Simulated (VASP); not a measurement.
# Ti (P6_3/mmc) in VASP: single point with PBEsol+D4

Aim: the single point of Ti with PBEsol+D4.

Everything below comes from runs of VASP 6.6.1. Logs are shortened: lines on timing, memory, paths and dates and some standing lists are left out, and cuts for length are marked.

## Step 1: The cell of the first run

The structure is hexagonal, space group P6_3/mmc (No. 194). The conventional cell has a = 2.891 Å, b = 2.891 Å, c = 4.577 Å, α = 90.00°, β = 90.00°, γ = 120.00°. Ti (site symmetry -6m2) has 12 Ti at 2.83 to 2.89 Å within 3.7 Å.

## Step 2: Single point, PBEsol+D4

INCAR

```
SYSTEM = Ti
PREC = Accurate
ENCUT = 500
EDIFF = 1E-6
ISMEAR = 0
SIGMA = 0.1
LREAL = .False.
LASPH = .True.
NELM = 120
ALGO = Normal
ISIF = 2
LWAVE = .False.
LCHARG = .False.
GGA = PS
IVDW = 13
NBANDS = 19
GGA_COMPAT = .False.
```

KPOINTS

```
regular mesh
0
Gamma
  18 18 10
  0 0 0
```

POSCAR

```
Ti
1.0
    2.8909630706      0.0000000000      0.0000000000
   -1.4454815353      2.5036474605      0.0000000000
    0.0000000000      0.0000000000      4.5767780722
Ti
2
Direct
    0.3333333333      0.6666666667      0.2500000000
    0.6666666667      0.3333333333      0.7500000000
```

Potentials or basis: VASP PAW PBE potentials, release 64 (Ti_sv).

Launch:

```sh
$ cat potpaw_PBE.64/Ti_sv/POTCAR > POTCAR
$ mpirun -np 1 vasp_std > vasp.out
```

OUTCAR:

```text
SYSTEM = Ti
   PREC = Accurate
   ENCUT = 500
   EDIFF = 1E-6
   ISMEAR = 0
   LREAL = .False.
   LASPH = .True.
   NELM = 120
   ISIF = 2
   GGA = PS
   IVDW = 13

 ion  position               nearest neighbor table
   1  0.333  0.667  0.250-   2 2.83   2 2.83   2 2.83   2 2.83   2 2.83   2 2.83
   2  0.667  0.333  0.750-   1 2.83   1 2.83   1 2.83   1 2.83   1 2.83   1 2.83

  LATTYP: Found a hexagonal cell.
 ALAT       =     2.8909630706
 C/A-ratio  =     1.5831326656

  Lattice vectors:

 A1 = (   2.8909630706,   0.0000000000,   0.0000000000)
 A2 = (  -1.4454815353,   2.5036474605,   0.0000000000)
 A3 = (   0.0000000000,   0.0000000000,   4.5767780722)

Analysis of symmetry for initial positions (statically):
=====================================================================
 Subroutine PRICEL returns:
 Original cell was already a primitive cell.

 Routine SETGRP: Setting up the symmetry group for a
 hexagonal supercell.

 Subroutine GETGRP returns: Found 24 space group operations
 (whereof 12 operations were pure point group operations)
 out of a pool of 24 trial point group operations.

The static configuration has the point symmetry D_3d.
 The point group associated with its full space group is D_6h.

Analysis of symmetry for dynamics (positions and initial velocities):
=====================================================================
 Subroutine PRICEL returns:
 Original cell was already a primitive cell.

 Routine SETGRP: Setting up the symmetry group for a
 hexagonal supercell.

 Subroutine GETGRP returns: Found 24 space group operations
 (whereof 12 operations were pure point group operations)
 out of a pool of 24 trial point group operations.

The dynamic configuration has the point symmetry D_3d.
 The point group associated with its full space group is D_6h.

 Subroutine INISYM returns: Found 24 space group operations
 (whereof 12 operations are pure point group operations),
 and found     1 'primitive' translations

----------------------------------------------------------------------------------------

                                     Primitive cell

  volume of cell :      33.1265

  direct lattice vectors                    reciprocal lattice vectors
     2.890963071  0.000000000  0.000000000     0.345905491  0.199708628  0.000000000
    -1.445481535  2.503647460  0.000000000     0.000000000  0.399417257  0.000000000
     0.000000000  0.000000000  4.576778072     0.000000000  0.000000000  0.218494317

  length of vectors
     2.890963071  2.890963071  4.576778072     0.399417257  0.399417257  0.218494317

  position of ions in fractional coordinates (direct lattice)
     0.333333333  0.666666667  0.250000000
     0.666666667  0.333333333  0.750000000

  ion indices of the primitive-cell ions
   primitive index   ion index
                 1           1
                 2           2

----------------------------------------------------------------------------------------

 KPOINTS: regular mesh

Automatic generation of k-mesh.
 Grid dimensions read from file:
 generate k-points for:   18   18   10

 Generating k-lattice:

  Cartesian coordinates                     Fractional coordinates (reciprocal lattice)
     0.019216972  0.011094924  0.000000000     0.055555556  0.000000000  0.000000000
     0.000000000  0.022189848  0.000000000     0.000000000  0.055555556  0.000000000
     0.000000000  0.000000000  0.021849432     0.000000000  0.000000000  0.100000000

  Length of vectors
     0.022189848  0.022189848  0.021849432

  Shift w.r.t. Gamma in fractional coordinates (k-lattice)
     0.000000000  0.000000000  0.000000000

 Subroutine IBZKPT returns following result:
 ===========================================

 Found    222 irreducible k-points:

 Following reciprocal coordinates:
            Coordinates               Weight
  0.000000  0.000000  0.000000      1.000000
  0.055556  0.000000  0.000000      6.000000
  0.111111  0.000000  0.000000      6.000000
  0.166667 -0.000000  0.000000      6.000000
  0.222222 -0.000000  0.000000      6.000000
  0.277778  0.000000  0.000000      6.000000
[... 16 lines left out ...]
  0.333333  0.111111  0.000000     12.000000
  0.388889  0.111111  0.000000     12.000000
 [... further k-points ...]
   k-points           NKPTS =    222   k-points in BZ     NKDIM =    222   number of bands    NBANDS=     19
   number of dos      NEDOS =    301   number of ions     NIONS =      2
   total plane-waves  NPLWV =  20736
   dimension x,y,z NGX =    24 NGY =   24 NGZ =   36
   dimension x,y,z NGXF=    48 NGYF=   48 NGZF=   72
   ions per type =               2
   NGX,Y,Z   is equivalent  to a cutoff of  13.80, 13.80, 13.08 a.u.
   NGXF,Y,Z  is equivalent  to a cutoff of  27.60, 27.60, 26.15 a.u.
 SYSTEM =  Ti
   PREC   = accura    normal or accurate (medium, high low for compatibility)
   ISTART =      0    job   : 0-new  1-cont  2-samecut
   ICHARG =      2    charge: 1-file 2-atom 10-const
   ISPIN  =      1    spin polarized calculation?
   LNONCOLLINEAR =      F non collinear calculations
   LSORBIT =      F    spin-orbit coupling
   LASPH  =      T    aspherical Exc in radial PAW
   ENCUT  =  500.0 eV  36.75 Ry    6.06 a.u.   5.27  5.27  8.34*2*pi/ulx,y,z
   NELM   =    120;   NELMIN=  2; NELMDL= -5     # of ELM steps
   EDIFF  = 0.1E-05   stopping-criterion for ELM
   LREAL  =      F    real-space projection
   EDIFFG = 0.1E-04   stopping-criterion for IOM
   NSW    =      0    number of steps for IOM
   IBRION =     -1    ionic relax: 0-MD 1-quasi-New 2-CG
   NFREE  =      0    steps in history (QN), initial steepest desc. (CG)
   ISIF   =      2    stress and relaxation
   ISYM   =      2    0-nonsym 1-usesym 2-fastsym
   POTIM  = 0.5000    time-step for ionic-motion
   TEBEG  =    0.0;   TEEND  =   0.0 temperature during run
   PSTRESS=    0.0 pullay stress
   NELECT =      24.0000    total number of electrons
   NUPDOWN=      -1.0000    fix difference up-down
   EMIN   =  10.00;   EMAX   =-10.00  energy-range for DOS
   EFERMI =   0.00;   METHOD = LEGACY
   ISMEAR =     0;   SIGMA  =   0.10  broadening in eV -4-tet -1-fermi 0-gaus
   EFERMI_NEDOS =   21; number of points for ismear=-14 and -15
   IALGO  =     38    algorithm
   IMIX   =      4    mixing-type and parameters
     AMIX     =   0.40;   BMIX     =  1.00
     AMIX_MAG =   1.60;   BMIX_MAG =  1.00
  volume/ion in A,a.u.               =      16.56       111.77
  Fermi-wavevector in a.u.,A,eV,Ry     =   1.470348  2.778554 29.414740  2.161922
  Thomas-Fermi vector in A             =   2.585615
   LORBIT       =      0    0 simple, 1 ext, 2 COOP (PROOUT), +10 PAW based schemes
   GGA     = PS    functional components
   LHFCALC =     F    Hartree Fock is set to
   AEXX    =    0.0000 exact exchange contribution
   IVDW    =    13    specifies the selected vdW correction
   LEPSILON=     F    determine dielectric tensor
   LRPA    =     F    only Hartree local field effects (RPA)
 non-spin polarized calculation
 Gauss-broadening in eV      SIGMA  =   0.10
  energy-cutoff  :      500.00
  volume of cell :       33.13
 maximum number of plane-waves:       854
 NGX is ok and might be reduce to    24

 number of electron      24.0000000 magnetization

 Free energy of the ion-electron system (eV)
  ---------------------------------------------------
  ext. energy  EPLUGINS =         0.00000000
  ---------------------------------------------------
  free energy    TOTEN  =       -16.68309166 eV

  energy without entropy =      -16.67395714  energy(sigma->0) =      -16.67852440

 E-fermi :   8.7256     XC(G=0): -11.8643

 val. band max:        8.7151240690   @ k =   0.0000   0.0000   0.4000
 cond. band min:       8.7361368208   @ k =   0.2778   0.2778   0.4000
 fundamental gap:      0.0210127519
 Fermi energy:         8.7256107401

 k-point     1 :       0.0000    0.0000    0.0000
  band No.  band energies     occupation
      1     -47.8340      2.00000
      2     -47.6647      2.00000
      3     -24.5849      2.00000
      4     -23.8307      2.00000
      5     -23.8307      2.00000
      6     -23.7471      2.00000
[... 11 lines left out ...]
     18      10.4168      0.00000
     19      12.0620      0.00000

 k-point     2 :       0.0556    0.0000    0.0000
  band No.  band energies     occupation
      1     -47.8302      2.00000
      2     -47.6631      2.00000
      3     -24.5768      2.00000
      4     -23.8473      2.00000
      5     -23.8363      2.00000
      6     -23.7505      2.00000
[... 11 lines left out ...]
     18      10.3635      0.00000
     19      12.0914      0.00000

 k-point     3 :       0.1111    0.0000    0.0000
  band No.  band energies     occupation
      1     -47.8192      2.00000
      2     -47.6589      2.00000
      3     -24.5532      2.00000
      4     -23.8953      2.00000
      5     -23.8521      2.00000
      6     -23.7796      2.00000
[... 11 lines left out ...]
     18      10.2819      0.00000
     19      12.1651      0.00000

 k-point     4 :       0.1667   -0.0000    0.0000
  band No.  band energies     occupation
      1     -47.8021      2.00000
      2     -47.6528      2.00000
      3     -24.5154      2.00000
      4     -23.9693      2.00000
      5     -23.8756      2.00000
      6     -23.8540      2.00000
[... 407 lines left out ...]
     18      12.1819      0.00000
     19      12.3885      0.00000

 k-point    23 :       0.3333    0.1111    0.0000
  band No.  band energies     occupation
      1     -47.7043      2.00000
      2     -47.6324      2.00000
      3     -24.3109      2.00000
      4     -24.2706      2.00000
      5     -24.1860      2.00000
      6     -24.0049      2.00000
[... 11 lines left out ...]
     18      12.4112      0.00000
     19      12.7025      0.00000

 k-point    24 :       0.3889    0.1111    0.0000
  band No.  band energies     occupation
      1     -47.6888      2.00000
      2     -47.6334      2.00000
      3     -24.3566      2.00000
      4     -24.2233      2.00000
      5     -24.2161      2.00000
      6     -24.0269      2.00000
[... 11 lines left out ...]
     18      12.4238      0.00000
     19      13.2257      0.00000

 [... further k-points ...]

------------------------ aborting loop because EDIFF is reached ----------------------------------------

  DFT-D4 for vdW energy calculation

  Edisp (eV):   -0.24584

  FORCE on cell =-STRESS in cart. coord.  units (eV):
  Direction    XX          YY          ZZ          XY          YZ          ZX
  --------------------------------------------------------------------------------------
  -------------------------------------------------------------------------------------
  Total      -0.05499    -0.05499    -0.05537     0.00000     0.00000     0.00000
  in kB      -2.65969    -2.65969    -2.67792     0.00000     0.00000     0.00000
  external pressure =       -2.67 kB  Pullay stress =        0.00 kB

 VOLUME and BASIS-vectors are now :
 -----------------------------------------------------------------------------
  energy-cutoff  :      500.00
  volume of cell :       33.13
      direct lattice vectors                 reciprocal lattice vectors
     2.890963071  0.000000000  0.000000000     0.345905491  0.199708628  0.000000000
    -1.445481535  2.503647460  0.000000000     0.000000000  0.399417257  0.000000000
     0.000000000  0.000000000  4.576778072     0.000000000  0.000000000  0.218494317

 POSITION                                       TOTAL-FORCE (eV/Angst)
 -----------------------------------------------------------------------------------
     -0.00000      1.66910      1.14419        -0.000000      0.000000      0.000000
      1.44548      0.83455      3.43258         0.000000      0.000000      0.000000
 -----------------------------------------------------------------------------------
    total drift:                                0.000000     -0.000000      0.000000

  FREE ENERGIE OF THE ION-ELECTRON SYSTEM (eV)
  ---------------------------------------------------
  free  energy   TOTEN  =       -16.9289363869 eV

  energy  without entropy=      -16.9198018614  energy(sigma->0) =      -16.92436912
```

Wall time 1.9 min (1 thread of Intel Xeon 8481C, shared host); peak memory 0.23 GiB.

What came out:

- Free energy: -16.9289 eV
- Pressure: -0.3 GPa
- Band gap on the k mesh: zero (bands 12 and 13 overlap by 1.12 eV)
- Dispersion energy per atom: -0.123 eV

Levels at points of the mesh, in eV from the Fermi level:
```csv
k point,band 10,band 11,band 12,band 13,band 14,band 15
"(0.00, 0.00, 0.00)",-2.82,0.79,0.79,0.91,0.92,1.33
"(0.50, 0.00, 0.00)",-2.31,-1.99,-0.58,0.47,0.66,1.24
"(0.00, 0.00, 0.50)",-4.40,0.08,0.08,0.69,0.69,0.69
"(0.50, 0.00, 0.50)",-2.69,-0.88,-0.88,1.46,1.46,1.81
```

Caveat: the PAW data sets were made with another functional, which shifts forces and pressure a little.

The gap in the log of VASP goes by the Fermi energy; the results here count the filled bands.